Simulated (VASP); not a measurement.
# TiSi2 (Fdd2) in VASP: single point with PBEsol

Aim: the single point of TiSi2 with PBEsol.

Everything below comes from runs of VASP 6.6.1. Logs are shortened: lines on timing, memory, paths and dates and some standing lists are left out, and cuts for length are marked.

## (1) The cell of the first run

It takes space group Fdd2 (No. 43, orthorhombic). Conventional cell: a = 8.182 Å, b = 8.496 Å, c = 4.762 Å, α = 90.00°, β = 90.00°, γ = 90.00°. Within 3.3 Å of Ti (site symmetry 2) lie 10 Si at 2.47 to 3.00 Å and 4 Ti at 3.18 Å. Within 3.3 Å of Si (site symmetry 1) lie 5 Ti at 2.47 to 3.00 Å and 7 Si at 2.52 to 2.85 Å.

## (2) Single point, PBEsol (atoms displaced along a vibrational mode)

The input, INCAR:

```
PREC = Accurate
ENCUT = 520
EDIFF = 1E-6
ISMEAR = 0
SIGMA = 0.15
LREAL = F
LASPH = T
NELM = 100
ALGO = Normal
ISIF = 2
LWAVE = F
LCHARG = T
GGA = PS
LELF = T
LVHAR = T
NBANDS = 29
```

The input, KPOINTS:

```
Automatic mesh
0
Gamma
  14 14 14
```

The input, POSCAR:

```
TiSi2
1.0
    0.0000000000      4.0910612953      4.2480470636
    2.3808780418      0.0000000000      4.2480470636
    2.3808780418      4.0910612953      0.0000000000
Ti Si
2 4
Direct
    0.7177342095      0.7822657905      0.7822657905
    0.4677342095      0.5322657905      0.5322657905
    0.0818933797      0.3545666754      0.0904407451
    0.4730991998      0.0904407451      0.3545666754
    0.1595592549      0.7769008002      0.1681066203
    0.8954333246      0.1681066203      0.7769008002
```

Potentials or basis: VASP PAW PBE potentials, release 64 (Ti_sv, Si).

The run is started by

```
$ cat potpaw_PBE.64/Ti_sv/POTCAR potpaw_PBE.64/Si/POTCAR > POTCAR
$ mpirun -np 1 vasp_std > vasp.out
```

OUTCAR:

```text
PREC = Accurate
   ENCUT = 520
   EDIFF = 1E-6
   ISMEAR = 0
   LREAL = F
   LASPH = T
   NELM = 100
   ISIF = 2
   GGA = PS

 ion  position               nearest neighbor table
   1  0.718  0.782  0.782-   5 2.47   6 2.47   4 2.50   3 2.50   6 2.65   5 2.65   3 2.78   4 2.78
                             4 3.00   3 3.00
   2  0.468  0.532  0.532-   3 2.47   4 2.47   5 2.50   6 2.50   4 2.65   3 2.65   6 2.78   5 2.78
                             6 3.00   5 3.00
   3  0.082  0.355  0.090-   2 2.47   1 2.50   5 2.52   5 2.52   2 2.65   4 2.73   1 2.78   4 2.82
                             4 2.82   6 2.85   6 2.85   1 3.00
   4  0.473  0.090  0.355-   2 2.47   1 2.50   6 2.52   6 2.52   2 2.65   3 2.73   1 2.78   3 2.82
                             3 2.82   5 2.85   5 2.85   1 3.00
   5  0.160  0.777  0.168-   1 2.47   2 2.50   3 2.52   3 2.52   1 2.65   6 2.73   2 2.78   6 2.82
                             6 2.82   4 2.85   4 2.85   2 3.00
   6  0.895  0.168  0.777-   1 2.47   2 2.50   4 2.52   4 2.52   1 2.65   5 2.73   2 2.78   5 2.82
                             5 2.82   3 2.85   3 2.85   2 3.00

  LATTYP: Found a face centered orthorhombic cell.
 ALAT       =     4.7617560836
 B/A-ratio  =     1.7182993935
 C/A-ratio  =     1.7842354749

  Lattice vectors:

 A1 = (   0.0000000000,   4.0910612953,   4.2480470636)
 A2 = (   2.3808780418,   0.0000000000,   4.2480470636)
 A3 = (   2.3808780418,   4.0910612953,   0.0000000000)

Analysis of symmetry for initial positions (statically):
=====================================================================
 Subroutine PRICEL returns:
 Original cell was already a primitive cell.

 Routine SETGRP: Setting up the symmetry group for a
 face centered orthorhombic supercell.

 Subroutine GETGRP returns: Found  4 space group operations
 (whereof  2 operations were pure point group operations)
 out of a pool of  8 trial point group operations.

The static configuration has the point symmetry C_2 .
 The point group associated with its full space group is C_2v.

Analysis of symmetry for dynamics (positions and initial velocities):
=====================================================================
 Subroutine PRICEL returns:
 Original cell was already a primitive cell.

 Routine SETGRP: Setting up the symmetry group for a
 face centered orthorhombic supercell.

 Subroutine GETGRP returns: Found  4 space group operations
 (whereof  2 operations were pure point group operations)
 out of a pool of  8 trial point group operations.

The dynamic configuration has the point symmetry C_2 .
 The point group associated with its full space group is C_2v.

 Subroutine INISYM returns: Found  4 space group operations
 (whereof  2 operations are pure point group operations),
 and found     1 'primitive' translations

----------------------------------------------------------------------------------------

                                     Primitive cell

  volume of cell :      82.7547

  direct lattice vectors                    reciprocal lattice vectors
     0.000000000  4.091061295  4.248047064    -0.210006557  0.122217675  0.117701144
     2.380878042  0.000000000  4.248047064     0.210006557 -0.122217675  0.117701144
     2.380878042  4.091061295  0.000000000     0.210006557  0.122217675 -0.117701144

  length of vectors
     5.897684832  4.869751955  4.733430339     0.269987913  0.269987913  0.269987913

  position of ions in fractional coordinates (direct lattice)
     0.717734210  0.782265790  0.782265790
     0.467734210  0.532265790  0.532265790
     0.081893380  0.354566675  0.090440745
     0.473099200  0.090440745  0.354566675
     0.159559255  0.776900800  0.168106620
     0.895433325  0.168106620  0.776900800

  ion indices of the primitive-cell ions
   primitive index   ion index
                 1           1
                 2           2
                 3           3
                 4           4
                 5           5
                 6           6

----------------------------------------------------------------------------------------

 KPOINTS: Automatic mesh

Automatic generation of k-mesh.
 Grid dimensions read from file:
 generate k-points for:   14   14   14

 Generating k-lattice:

  Cartesian coordinates                     Fractional coordinates (reciprocal lattice)
    -0.015000468  0.008729834  0.008407225     0.071428571  0.000000000  0.000000000
     0.015000468 -0.008729834  0.008407225     0.000000000  0.071428571  0.000000000
     0.015000468  0.008729834 -0.008407225    -0.000000000 -0.000000000  0.071428571

  Length of vectors
     0.019284851  0.019284851  0.019284851

  Shift w.r.t. Gamma in fractional coordinates (k-lattice)
     0.000000000  0.000000000  0.000000000

 Subroutine IBZKPT returns following result:
 ===========================================

 Found    428 irreducible k-points:

 Following reciprocal coordinates:
            Coordinates               Weight
  0.000000  0.000000  0.000000      1.000000
  0.071429  0.000000 -0.000000      8.000000
  0.142857  0.000000  0.000000      8.000000
  0.214286 -0.000000  0.000000      8.000000
  0.285714  0.000000  0.000000      8.000000
  0.357143  0.000000  0.000000      8.000000
[... 16 lines left out ...]
  0.214286  0.142857 -0.000000      8.000000
  0.285714  0.142857  0.000000      8.000000
 [... further k-points ...]
   k-points           NKPTS =    428   k-points in BZ     NKDIM =    428   number of bands    NBANDS=     29
   number of dos      NEDOS =    301   number of ions     NIONS =      6
   total plane-waves  NPLWV =  62208
   dimension x,y,z NGX =    48 NGY =   36 NGZ =   36
   dimension x,y,z NGXF=    96 NGYF=   72 NGZF=   72
   ions per type =               2   4
   NGX,Y,Z   is equivalent  to a cutoff of  13.53, 12.29, 12.64 a.u.
   NGXF,Y,Z  is equivalent  to a cutoff of  27.06, 24.58, 25.29 a.u.
 SYSTEM =  unknown system
   PREC   = accura    normal or accurate (medium, high low for compatibility)
   ISTART =      0    job   : 0-new  1-cont  2-samecut
   ICHARG =      2    charge: 1-file 2-atom 10-const
   ISPIN  =      1    spin polarized calculation?
   LNONCOLLINEAR =      F non collinear calculations
   LSORBIT =      F    spin-orbit coupling
   LASPH  =      T    aspherical Exc in radial PAW
   ENCUT  =  520.0 eV  38.22 Ry    6.18 a.u.  10.97  9.05  8.80*2*pi/ulx,y,z
   NELM   =    100;   NELMIN=  2; NELMDL= -5     # of ELM steps
   EDIFF  = 0.1E-05   stopping-criterion for ELM
   LREAL  =      F    real-space projection
   EDIFFG = 0.1E-04   stopping-criterion for IOM
   NSW    =      0    number of steps for IOM
   IBRION =     -1    ionic relax: 0-MD 1-quasi-New 2-CG
   NFREE  =      0    steps in history (QN), initial steepest desc. (CG)
   ISIF   =      2    stress and relaxation
   ISYM   =      2    0-nonsym 1-usesym 2-fastsym
   POTIM  = 0.5000    time-step for ionic-motion
   TEBEG  =    0.0;   TEEND  =   0.0 temperature during run
   PSTRESS=    0.0 pullay stress
   NELECT =      40.0000    total number of electrons
   NUPDOWN=      -1.0000    fix difference up-down
   EMIN   =  10.00;   EMAX   =-10.00  energy-range for DOS
   EFERMI =   0.00;   METHOD = LEGACY
   ISMEAR =     0;   SIGMA  =   0.15  broadening in eV -4-tet -1-fermi 0-gaus
   EFERMI_NEDOS =   21; number of points for ismear=-14 and -15
   IALGO  =     38    algorithm
   IMIX   =      4    mixing-type and parameters
     AMIX     =   0.40;   BMIX     =  1.00
     AMIX_MAG =   1.60;   BMIX_MAG =  1.00
  volume/ion in A,a.u.               =      13.79        93.08
  Fermi-wavevector in a.u.,A,eV,Ry     =   1.284786  2.427893 22.458786  1.650674
  Thomas-Fermi vector in A             =   2.416959
   LORBIT       =      0    0 simple, 1 ext, 2 COOP (PROOUT), +10 PAW based schemes
   GGA     = PS    functional components
   LHFCALC =     F    Hartree Fock is set to
   AEXX    =    0.0000 exact exchange contribution
   IVDW    =     0    specifies the selected vdW correction
   LEPSILON=     F    determine dielectric tensor
   LRPA    =     F    only Hartree local field effects (RPA)
 non-spin polarized calculation
 Gauss-broadening in eV      SIGMA  =   0.15
  energy-cutoff  :      520.00
  volume of cell :       82.75
 maximum number of plane-waves:      2264
 NGX is ok and might be reduce to    48

 number of electron      40.0000000 magnetization

 Free energy of the ion-electron system (eV)
  ---------------------------------------------------
  ext. energy  EPLUGINS =         0.00000000
  ---------------------------------------------------
  free energy    TOTEN  =       -42.86816879 eV

  energy without entropy =      -42.84125498  energy(sigma->0) =      -42.85471188

 E-fermi :  10.2649     XC(G=0): -11.8744

 val. band max:       10.2647734008   @ k =  -0.1429   0.4286   0.3571
 cond. band min:      10.2659403857   @ k =   0.0000   0.3571   0.3571
 fundamental gap:      0.0011669849
 Fermi energy:        10.2649176766

 k-point     1 :       0.0000    0.0000    0.0000
  band No.  band energies     occupation
      1     -45.6597      2.00000
      2     -45.6284      2.00000
      3     -22.1656      2.00000
      4     -22.1452      2.00000
      5     -22.0750      2.00000
      6     -22.0587      2.00000
[... 21 lines left out ...]
     28      14.0216      0.00000
     29      14.0872      0.00000

 k-point     2 :       0.0714    0.0000   -0.0000
  band No.  band energies     occupation
      1     -45.6594      2.00000
      2     -45.6287      2.00000
      3     -22.1653      2.00000
      4     -22.1451      2.00000
      5     -22.0761      2.00000
      6     -22.0587      2.00000
[... 21 lines left out ...]
     28      13.8494      0.00000
     29      13.9887      0.00000

 k-point     3 :       0.1429    0.0000    0.0000
  band No.  band energies     occupation
      1     -45.6585      2.00000
      2     -45.6295      2.00000
      3     -22.1648      2.00000
      4     -22.1446      2.00000
      5     -22.0795      2.00000
      6     -22.0586      2.00000
[... 638 lines left out ...]
      5     -22.0866      2.00000
      6     -22.0535      2.00000
[... 21 lines left out ...]
     28      14.0448      0.00000
     29      14.6582      0.00000

 k-point    24 :       0.2857    0.1429    0.0000
  band No.  band energies     occupation
      1     -45.6556      2.00000
      2     -45.6324      2.00000
      3     -22.1577      2.00000
      4     -22.1379      2.00000
      5     -22.0933      2.00000
      6     -22.0522      2.00000
[... 21 lines left out ...]
     28      14.2240      0.00000
     29      14.6783      0.00000

 [... further k-points ...]

------------------------ aborting loop because EDIFF is reached ----------------------------------------

  FORCE on cell =-STRESS in cart. coord.  units (eV):
  Direction    XX          YY          ZZ          XY          YZ          ZX
  --------------------------------------------------------------------------------------
  -------------------------------------------------------------------------------------
  Total        4.2733355      0.3878195      0.8616143      0.0000000      0.0000000      0.0000000
  in kB       82.7342091      7.5084073     16.6813431      0.0000000      0.0000000      0.0000000
  external PRESSURE =      35.6413198 kB  Pullay stress =       0.0000000 kB

 VOLUME and BASIS-vectors are now :
 -----------------------------------------------------------------------------
  energy-cutoff  :      520.00
  volume of cell :       82.75
      direct lattice vectors                 reciprocal lattice vectors
     0.000000000  4.091061295  4.248047064    -0.210006557  0.122217675  0.117701144
     2.380878042  0.000000000  4.248047064     0.210006557 -0.122217675  0.117701144
     2.380878042  4.091061295  0.000000000     0.210006557  0.122217675 -0.117701144

 POSITION                                       TOTAL-FORCE (eV/Angst)
 -----------------------------------------------------------------------------------
      3.72496      6.13659      6.37207        -1.103829     -0.000000     -0.000000
      2.53452      4.09106      4.24805        -1.103829     -0.000000     -0.000000
      1.05951      0.70503      1.85410         0.551915     -0.460438      0.948313
      1.05951      3.38603      2.39394         0.551915      0.460438     -0.948313
      2.24995      1.34050      3.97813         0.551915      0.460438      0.948313
      2.24995      6.84162      4.51797         0.551915     -0.460438     -0.948313
 -----------------------------------------------------------------------------------
    total drift:                               -0.000323      0.000002     -0.000020

  FREE ENERGIE OF THE ION-ELECTRON SYSTEM (eV)
  ---------------------------------------------------
  free  energy   TOTEN  =       -42.8681687853 eV

  energy  without entropy=      -42.8412549757  energy(sigma->0) =      -42.85471188
```

Run time: 9.6 min. Hardware: 1 thread of Intel Xeon 6975P-C (Granite Rapids), shared host; peak memory 0.87 GiB.

Results:

```yaml
Free_energy: -42.8682 eV
Pressure: 3.6 GPa
Largest_force: 1.190 eV/Å
Band_gap_on_the_k_mesh: zero (bands 20 and 21 overlap by 1.58 eV)
```

Forces in eV/Å, atoms in the order of the input:
```
Ti  -1.104  0.000  0.000
Ti  -1.104  0.000  0.000
Si   0.552 -0.460  0.948
Si   0.552  0.460 -0.948
Si   0.552  0.460  0.948
Si   0.552 -0.460 -0.948
```

Caveat: the cell differs from its parent crystal (atoms displaced along a vibrational mode); the stress differs along the axes, from 1 to 8 GPa; the PAW data sets were made with another functional, which shifts forces and pressure a little.
